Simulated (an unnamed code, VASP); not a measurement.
One calculation of Ga2BAs3, two programs

```
Ga B As
1.0
    -2.50209    2.50209    5.24814
     2.50209   -2.50209    5.24814
     2.50209    2.50209   -5.24814
Ga B As
2 1 3
Direct
  0.75000 0.25000 0.50000
  0.25000 0.75000 0.50000
  0.50000 0.50000 0.00000
  0.50000 0.00000 0.50000
  0.00000 0.50000 0.50000
  0.00000 0.00000 0.00000
```

Alike in both runs: functional PBE; k mesh 5 × 5 × 5; occupations gaussian, width 0.2 eV; no spin polarisation.

The unnamed code relaxed the structure, and its values are those at the end. VASP's run is a single point on that final structure, the one shown.

|  | VASP | unnamed code |
| --- | --- | --- |
| version | VASP 6.6.1 | unnamed code |
| potentials or method | VASP PAW PBE potentials, release 64 (Ga_d, B, As) | scalar-relativistic, plane waves, PAW |
| plane-wave cutoff (eV) | 500 | 420 |
| valence electrons in the cell | 44 | 74 |

```tsv
	VASP	unnamed code	unnamed code less VASP
gap on the k mesh at the Fermi level (eV)	none	none	-
pressure (GPa)	0.3	0.1	-0.17
```

A gap of «none» marks a metal or a gap that the smearing closes. VASP's potentials hold 44 valence electrons a cell and the unnamed code's 74, so a difference there can come from the potentials and not from the codes.

Run times:

- unnamed code: 44 s of wall time on 1 thread of an Intel Xeon Platinum 8259CL (Skylake/Cascade Lake), started by `dft run input.yaml --threads 1 --pin off --max-ram 2560MiB --backend cpu --events-out ev --progress --plain --runs-dir out`.

Each run was timed once on a shared host, so it is rough. The unnamed code's time covers its whole relaxation, of 4 steps. The unnamed code was a development build.
